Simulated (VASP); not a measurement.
# Ga2SeS (P-1) in VASP: single point with LDA

Aim: the single point of Ga2SeS with LDA.

Everything below comes from runs of VASP 6.6.1. Logs are shortened: lines on timing, memory, paths and dates and some standing lists are left out, and cuts for length are marked.

## 1. The cell of the first run

The typed cell holds 8 atoms: a = 3.625 Å, b = 3.625 Å, c = 15.484 Å, α = 90.00°, β = 90.00°, γ = 120.00°.

## 2. Single point, LDA (mode 4 frozen in at -0.400 Å and mode 16 at +0.000 Å (largest displacements))

INCAR

```
PREC     = Accurate       # precision mode
ENCUT    = 500            # plane-wave cutoff, eV
EDIFF    = 1E-6           # SCF threshold, eV
ISMEAR   = 0              # smearing method
SIGMA    = 0.05           # smearing width, eV
LREAL    = F              # projectors in reciprocal space
LASPH    = T              # aspherical terms in the spheres
NELM     = 120            # most SCF steps
ALGO     = Normal         # electronic algorithm
ISIF     = 2              # what is computed and relaxed
LWAVE    = F              # write WAVECAR
LCHARG   = F              # write CHGCAR
NBANDS   = 48             # bands
GGA_COMPAT= F
```

KPOINTS

```
Automatic mesh
0
Gamma
  9 9 2
```

POSCAR

```
Ga2SeS
1.0
    3.6247067120      0.0000000000      0.0000000000
   -1.8123533560      3.1390880939      0.0000000000
    0.0000000000      0.0000000000     15.4838738876
Ga Se S
4 2 2
Direct
    0.2229795774      0.6666666667      0.3201595637
    0.7770204226      0.3333333333      0.6798404363
    0.7713436204      0.3333333333      0.8352664845
    0.2286563796      0.6666666667      0.1647335155
    0.5571360921      0.3333333333      0.3978463794
    0.4428639079      0.6666666667      0.6021536206
    0.4366886136      0.6666666667      0.9021282674
    0.5633113864      0.3333333333      0.0978717326
```

Potentials or basis: VASP PAW LDA potentials, release 64 (Ga_d, Se, S).

The run is started by

```bash
cat potpaw_LDA.64/Ga_d/POTCAR potpaw_LDA.64/Se/POTCAR potpaw_LDA.64/S/POTCAR > POTCAR
mpirun -np 1 vasp_std > vasp.out
```

OUTCAR:

```text
PREC = Accurate
   ENCUT = 500
   EDIFF = 1E-6
   ISMEAR = 0
   LREAL = F
   LASPH = T
   NELM = 120
   ISIF = 2

 ion  position               nearest neighbor table
   1  0.223  0.667  0.320-   4 2.41   5 2.41   5 2.41   5 2.42
   2  0.777  0.333  0.680-   3 2.41   6 2.41   6 2.41   6 2.42
   3  0.771  0.333  0.835-   7 2.33   7 2.33   7 2.34   2 2.41
   4  0.229  0.667  0.165-   8 2.33   8 2.33   8 2.34   1 2.41
   5  0.557  0.333  0.398-   1 2.41   1 2.41   1 2.42
   6  0.443  0.667  0.602-   2 2.41   2 2.41   2 2.42
   7  0.437  0.667  0.902-   3 2.33   3 2.33   3 2.34
   8  0.563  0.333  0.098-   4 2.33   4 2.33   4 2.34

  LATTYP: Found a hexagonal cell.
 ALAT       =     3.6247067120
 C/A-ratio  =     4.2717591016

  Lattice vectors:

 A1 = (   3.6247067120,   0.0000000000,   0.0000000000)
 A2 = (  -1.8123533560,   3.1390880939,   0.0000000000)
 A3 = (   0.0000000000,   0.0000000000,  15.4838738876)

Analysis of symmetry for initial positions (statically):
=====================================================================
 Subroutine PRICEL returns:
 Original cell was already a primitive cell.

 Routine SETGRP: Setting up the symmetry group for a
 hexagonal supercell.

 Subroutine GETGRP returns: Found  2 space group operations
 (whereof  2 operations were pure point group operations)
 out of a pool of 24 trial point group operations.

The static configuration has the point symmetry S_2 .

Analysis of symmetry for dynamics (positions and initial velocities):
=====================================================================
 Subroutine PRICEL returns:
 Original cell was already a primitive cell.

 Routine SETGRP: Setting up the symmetry group for a
 hexagonal supercell.

 Subroutine GETGRP returns: Found  2 space group operations
 (whereof  2 operations were pure point group operations)
 out of a pool of 24 trial point group operations.

The dynamic configuration has the point symmetry S_2 .

 Subroutine INISYM returns: Found  2 space group operations
 (whereof  2 operations are pure point group operations),
 and found     1 'primitive' translations

----------------------------------------------------------------------------------------

                                     Primitive cell

  volume of cell :     176.1798
[... 97 lines left out ...]
   LSORBIT =      F    spin-orbit coupling
   LASPH  =      T    aspherical Exc in radial PAW
   ENCUT  =  500.0 eV  36.75 Ry    6.06 a.u.   6.61  6.61 28.23*2*pi/ulx,y,z
   NELM   =    120;   NELMIN=  2; NELMDL= -5     # of ELM steps
   EDIFF  = 0.1E-05   stopping-criterion for ELM
   LREAL  =      F    real-space projection
[... 7 lines left out ...]
   TEBEG  =    0.0;   TEEND  =   0.0 temperature during run
   PSTRESS=    0.0 pullay stress
   NELECT =      76.0000    total number of electrons
   NUPDOWN=      -1.0000    fix difference up-down
   EMIN   =  10.00;   EMAX   =-10.00  energy-range for DOS
   EFERMI =   0.00;   METHOD = LEGACY
   ISMEAR =     0;   SIGMA  =   0.05  broadening in eV -4-tet -1-fermi 0-gaus
   EFERMI_NEDOS =   21; number of points for ismear=-14 and -15
   IALGO  =     38    algorithm
   IMIX   =      4    mixing-type and parameters
     AMIX     =   0.40;   BMIX     =  1.00
     AMIX_MAG =   1.60;   BMIX_MAG =  1.00
  volume/ion in A,a.u.               =      22.02       148.61
  Fermi-wavevector in a.u.,A,eV,Ry     =   1.236974  2.337543 20.818350  1.530106
  Thomas-Fermi vector in A             =   2.371561
   LORBIT       =      0    0 simple, 1 ext, 2 COOP (PROOUT), +10 PAW based schemes
   GGA     = CA    functional components
   LHFCALC =     F    Hartree Fock is set to
   AEXX    =    0.0000 exact exchange contribution
   IVDW    =     0    specifies the selected vdW correction
   LEPSILON=     F    determine dielectric tensor
   LRPA    =     F    only Hartree local field effects (RPA)
 non-spin polarized calculation
 Gauss-broadening in eV      SIGMA  =   0.05
  energy-cutoff  :      500.00
  volume of cell :      176.18
 maximum number of plane-waves:      4532
   NGX = 13   NGY = 13   NGZ = 57

 number of electron      75.9999996 magnetization

 Free energy of the ion-electron system (eV)
  ---------------------------------------------------
  ext. energy  EPLUGINS =         0.00000000
  ---------------------------------------------------
  free energy    TOTEN  =       -36.74299307 eV

  energy without entropy =      -36.74299307  energy(sigma->0) =      -36.74299307

 E-fermi :   4.2814     XC(G=0):  -9.9503

 val. band max:        4.0266536518   @ k =   0.0000   0.0000   0.0000
 cond. band min:       5.1750336134   @ k =   0.4444  -0.0000   0.0000
 fundamental gap:      1.1483799616
 Fermi energy:         4.2813805722

 k-point     1 :       0.0000    0.0000    0.0000
  band No.  band energies     occupation
      1     -11.3693      2.00000
      2     -11.3659      2.00000
      3     -11.2549      2.00000
      4     -11.2549      2.00000
      5     -11.2536      2.00000
      6     -11.2534      2.00000
[... 1213 lines left out ...]
     47       8.5934      0.00000
     48       8.9760      0.00000

 [... further k-points ...]

------------------------ aborting loop because EDIFF is reached ----------------------------------------

  FORCE on cell =-STRESS in cart. coord.  units (eV):
  Direction    XX          YY          ZZ          XY          YZ          ZX
  --------------------------------------------------------------------------------------
  -------------------------------------------------------------------------------------
  Total        0.1877220      0.2593654      0.7511369     -0.1533607      0.0029548      0.1472283
  in kB        1.7071424      2.3586671      6.8308330     -1.3946612      0.0268711      1.3388929
  external PRESSURE =       3.6322142 kB  Pullay stress =       0.0000000 kB

 VOLUME and BASIS-vectors are now :
 -----------------------------------------------------------------------------
  energy-cutoff  :      500.00
  volume of cell :      176.18
      direct lattice vectors                 reciprocal lattice vectors
     3.624706712  0.000000000  0.000000000     0.275884390  0.159281927  0.000000000
    -1.812353356  3.139088094  0.000000000     0.000000000  0.318563854  0.000000000
     0.000000000  0.000000000 15.483873888     0.000000000  0.000000000  0.064583321

 POSITION                                       TOTAL-FORCE (eV/Angst)
 -----------------------------------------------------------------------------------
     -0.40000      2.09273      4.95731         0.039667      0.001090     -0.046189
      2.21235      1.04636     10.52656        -0.039667     -0.001090      0.046189
      2.19178      1.04636     12.93316        -0.036752     -0.002955     -0.020565
     -0.37942      2.09273      2.55071         0.036752      0.002955      0.020565
      1.41534      1.04636      6.16020         0.036808     -0.047695     -0.010704
      0.39702      2.09273      9.32367        -0.036808      0.047695      0.010704
      0.37463      2.09273     13.96844        -0.007243      0.055151     -0.033368
      1.43772      1.04636      1.51543         0.007243     -0.055151      0.033368
 -----------------------------------------------------------------------------------
    total drift:                               -0.000000      0.000000      0.000000

  FREE ENERGIE OF THE ION-ELECTRON SYSTEM (eV)
  ---------------------------------------------------
  free  energy   TOTEN  =       -36.7429930742 eV

  energy  without entropy=      -36.7429930742  energy(sigma->0) =      -36.74299307
```

Wall time 20 min (1 thread of Intel Xeon 8259CL, shared host); peak memory 0.61 GiB.

What came out:

```
Free energy            : -36.7430 eV
Pressure               : 0.4 GPa
Largest force          : 0.065 eV/Å
Band gap on the k mesh : 1.15 eV, indirect (least direct gap 1.17 eV)
```

Forces in eV/Å, atoms in the order of the input:
```
Ga   0.040  0.001 -0.046
Ga  -0.040 -0.001  0.046
Ga  -0.037 -0.003 -0.021
Ga   0.037  0.003  0.021
Se   0.037 -0.048 -0.011
Se  -0.037  0.048  0.011
S   -0.007  0.055 -0.033
S    0.007 -0.055  0.033
```

Caveat: the cell differs from its parent crystal (mode 4 frozen in at -0.400 Å and mode 16 at +0.000 Å (largest displacements)).
